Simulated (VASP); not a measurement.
# CdS (Fm-3m) in VASP: relaxation of cell and atoms with PBEsol

Aim: the relaxation of cell and atoms of CdS with PBEsol.

Program: VASP 6.6.1. These are calculated values, not measurements. Logs are shortened: lines on timing, memory, paths and dates and some standing lists are left out, and cuts for length are marked.

## 1. The cell of the first run

It takes space group Fm-3m (No. 225, cubic). Conventional cell: a = 5.506 Å, b = 5.506 Å, c = 5.506 Å, α = 90.00°, β = 90.00°, γ = 90.00°. Within 3.6 Å of Cd (site symmetry m-3m) lie 6 S at 2.75 Å. S (site symmetry m-3m) has 6 Cd at 2.75 Å within 3.6 Å.

## 2. Relaxation of cell and atoms, PBEsol

INCAR reads:

```
SYSTEM = CdS
PREC = Accurate
ENCUT = 630
EDIFF = 1E-7
ISMEAR = 0
SIGMA = 0.01
LREAL = .False.
LASPH = .True.
NELM = 120
ALGO = Normal
ISIF = 3
LWAVE = .False.
LCHARG = .False.
GGA = PS
IBRION = 2
NSW = 100
EDIFFG = -0.002
GGA_COMPAT = .False.
NELMIN = 4
```

KPOINTS reads:

```
Automatic mesh
0
Gamma
  12 12 12
  0 0 0
```

POSCAR reads:

```
CdS
1.0
    0.0000000000      2.7532440000      2.7532440000
    2.7532440000      0.0000000000      2.7532440000
    2.7532440000      2.7532440000      0.0000000000
Cd S
1 1
Direct
    0.0000000000      0.0000000000      0.0000000000
    0.5000000000      0.5000000000      0.5000000000
```

Potentials or basis: VASP PAW PBE potentials, release 64 (Cd_sv_GW, S).

Started as:

```console
cat potpaw_PBE.64/Cd_sv_GW/POTCAR potpaw_PBE.64/S/POTCAR > POTCAR
mpirun -np 1 vasp_std > vasp.out
```

OUTCAR:

```text
SYSTEM = CdS
   PREC = Accurate
   ENCUT = 630
   EDIFF = 1E-7
   ISMEAR = 0
   LREAL = .False.
   LASPH = .True.
   NELM = 120
   ISIF = 3
   GGA = PS
   IBRION = 2
   NSW = 100
   EDIFFG = -0.002
   NELMIN = 4

 ion  position               nearest neighbor table
   1  0.000  0.000  0.000-
   2  0.500  0.500  0.500-

  LATTYP: Found a face centered cubic cell.
 ALAT       =     5.5064880000

  Lattice vectors:

 A1 = (   0.0000000000,   2.7532440000,   2.7532440000)
 A2 = (   2.7532440000,   0.0000000000,   2.7532440000)
 A3 = (   2.7532440000,   2.7532440000,   0.0000000000)

Analysis of symmetry for initial positions (statically):
=====================================================================
 Subroutine PRICEL returns:
 Original cell was already a primitive cell.

 Routine SETGRP: Setting up the symmetry group for a
 face centered cubic supercell.

 Subroutine GETGRP returns: Found 48 space group operations
 (whereof 48 operations were pure point group operations)
 out of a pool of 48 trial point group operations.

The static configuration has the point symmetry O_h .

Analysis of symmetry for dynamics (positions and initial velocities):
=====================================================================
 Subroutine PRICEL returns:
 Original cell was already a primitive cell.

 Routine SETGRP: Setting up the symmetry group for a
 face centered cubic supercell.

 Subroutine GETGRP returns: Found 48 space group operations
 (whereof 48 operations were pure point group operations)
 out of a pool of 48 trial point group operations.

The dynamic configuration has the point symmetry O_h .

 Subroutine INISYM returns: Found 48 space group operations
 (whereof 48 operations are pure point group operations),
 and found     1 'primitive' translations

----------------------------------------------------------------------------------------

                                     Primitive cell

  volume of cell :      41.7411

  direct lattice vectors                    reciprocal lattice vectors
     0.000000000  2.753244000  2.753244000    -0.181603955  0.181603955  0.181603955
     2.753244000  0.000000000  2.753244000     0.181603955 -0.181603955  0.181603955
     2.753244000  2.753244000  0.000000000     0.181603955  0.181603955 -0.181603955

  length of vectors
[... 83 lines left out ...]
   LREAL  =      F    real-space projection
   EDIFFG = -.2E-02   stopping-criterion for IOM
   NSW    =    100    number of steps for IOM
   IBRION =      2    ionic relax: 0-MD 1-quasi-New 2-CG
   NFREE  =      1    steps in history (QN), initial steepest desc. (CG)
   ISIF   =      3    stress and relaxation
   ISYM   =      2    0-nonsym 1-usesym 2-fastsym
   POTIM  = 0.5000    time-step for ionic-motion
   TEBEG  =    0.0;   TEEND  =   0.0 temperature during run
   PSTRESS=    0.0 pullay stress
   NELECT =      26.0000    total number of electrons
   NUPDOWN=      -1.0000    fix difference up-down
   EMIN   =  10.00;   EMAX   =-10.00  energy-range for DOS
   EFERMI =   0.00;   METHOD = LEGACY
   ISMEAR =     0;   SIGMA  =   0.01  broadening in eV -4-tet -1-fermi 0-gaus
   EFERMI_NEDOS =   21; number of points for ismear=-14 and -15
   IALGO  =     38    algorithm
   IMIX   =      4    mixing-type and parameters
     AMIX     =   0.40;   BMIX     =  1.00
     AMIX_MAG =   1.60;   BMIX_MAG =  1.00
  volume/ion in A,a.u.               =      20.87       140.84
  Fermi-wavevector in a.u.,A,eV,Ry     =   1.398120  2.642065 26.595862  1.954741
  Thomas-Fermi vector in A             =   2.521310
   LORBIT       =      0    0 simple, 1 ext, 2 COOP (PROOUT), +10 PAW based schemes
   GGA     = PS    functional components
   LHFCALC =     F    Hartree Fock is set to
   AEXX    =    0.0000 exact exchange contribution
   IVDW    =     0    specifies the selected vdW correction
   LEPSILON=     F    determine dielectric tensor
   LRPA    =     F    only Hartree local field effects (RPA)
 conjugate gradient relaxation of ions
 non-spin polarized calculation
 Gauss-broadening in eV      SIGMA  =   0.01
  energy-cutoff  :      630.00
  volume of cell :       41.74
 maximum number of plane-waves:      1524
   NGX = 15   NGY = 15   NGZ = 15

--------------------------------------- Ionic step        1  -------------------------------------------

 number of electron      25.9999995 magnetization

 Free energy of the ion-electron system (eV)
  ---------------------------------------------------
  ext. energy  EPLUGINS =         0.00000000
  ---------------------------------------------------
  free energy    TOTEN  =        -6.70032515 eV

  energy without entropy =       -6.70032515  energy(sigma->0) =       -6.70032515

------------------------ aborting loop because EDIFF is reached ----------------------------------------

  FORCE on cell =-STRESS in cart. coord.  units (eV):
  Direction    XX          YY          ZZ          XY          YZ          ZX
  --------------------------------------------------------------------------------------
  -------------------------------------------------------------------------------------
  Total       -1.1704610     -1.1704610     -1.1704610      0.0000000     -0.0000000      0.0000000
  in kB      -44.9265855    -44.9265855    -44.9265855      0.0000000     -0.0000000      0.0000000
  external PRESSURE =     -44.9265855 kB  Pullay stress =       0.0000000 kB
[... 59 lines left out ...]
--------------------------------------- Ionic step        3  -------------------------------------------

 number of electron      26.0000009 magnetization

 Free energy of the ion-electron system (eV)
  ---------------------------------------------------
  ext. energy  EPLUGINS =         0.00000000
  ---------------------------------------------------
  free energy    TOTEN  =        -6.73638158 eV

  energy without entropy =       -6.73638158  energy(sigma->0) =       -6.73638158

 E-fermi :   5.2199     XC(G=0): -10.9560

 val. band max:        5.1794598623   @ k =   0.5000   0.0000   0.0000
 cond. band min:       5.3042176241   @ k =   0.5000   0.5000   0.0000
 fundamental gap:      0.1247577618
 Fermi energy:         5.2198778256

 k-point     1 :       0.0000    0.0000    0.0000
  band No.  band energies     occupation
      1     -96.3790      2.00000
      2     -57.4732      2.00000
      3     -57.4732      2.00000
      4     -57.4732      2.00000
      5      -7.9410      2.00000
      6      -2.5226      2.00000
[... 457 lines left out ...]
      4     -57.4736      2.00000
      5      -6.7120      2.00000
      6      -2.8133      2.00000
[... 9 lines left out ...]
     16      11.7468      0.00000
     17      13.2797      0.00000

 [... further k-points ...]
[... 5 lines left out ...]
  --------------------------------------------------------------------------------------
  -------------------------------------------------------------------------------------
  Total        0.0004930      0.0004930      0.0004930      0.0000000     -0.0000000      0.0000000
  in kB        0.0200966      0.0200966      0.0200966      0.0000000     -0.0000000      0.0000000
  external PRESSURE =       0.0200966 kB  Pullay stress =       0.0000000 kB
[... 17 lines left out ...]
  FREE ENERGIE OF THE ION-ELECTRON SYSTEM (eV)
  ---------------------------------------------------
  free  energy   TOTEN  =        -6.7363815811 eV

  energy  without entropy=       -6.7363815811  energy(sigma->0) =       -6.73638158

 reached required accuracy - stopping structural energy minimisation
```

Run time: 3.1 min. Hardware: 1 thread of Intel Xeon Platinum 8375C at 2.90GHz (Ice Lake), shared host; peak memory 0.24 GiB.

Results:

```
Free energy                           : -6.7364 eV
Relaxed volume                        : 19.65 Å³/atom
Relaxed cell                          : a = 3.816 Å, b = 3.816 Å, c = 3.816 Å, α = 60.00°, β = 60.00°, γ = 60.00°
Space group after relaxing (to 0.1 Å) : Fm-3m (No. 225)
Energy gained by relaxing             : 18.0 meV/atom
Ionic steps                           : 3
Pressure after relaxing               : 0.0 GPa
Band gap on the k mesh                : 0.12 eV (least direct gap 1.84 eV)
```

The path:
```
step  energy change (eV)  largest force (eV/Å)  pressure (GPa)  volume (Å³)
   1              0.0000                0.0000           -4.49        41.74
   2             -0.0289                0.0000            2.33        38.30
   3             -0.0361                0.0000            0.00        39.31
```

Final structure:
```
Cd S
1.0
     0.00000    2.69861    2.69861
     2.69861    0.00000    2.69861
     2.69861    2.69861    0.00000
Cd S
1 1
Direct
  0.00000 0.00000 0.00000
  0.50000 0.50000 0.50000
```

Caveat: semilocal functionals underestimate gaps, and a narrow one can read as zero; the PAW data sets were made with another functional, which shifts forces and pressure a little.
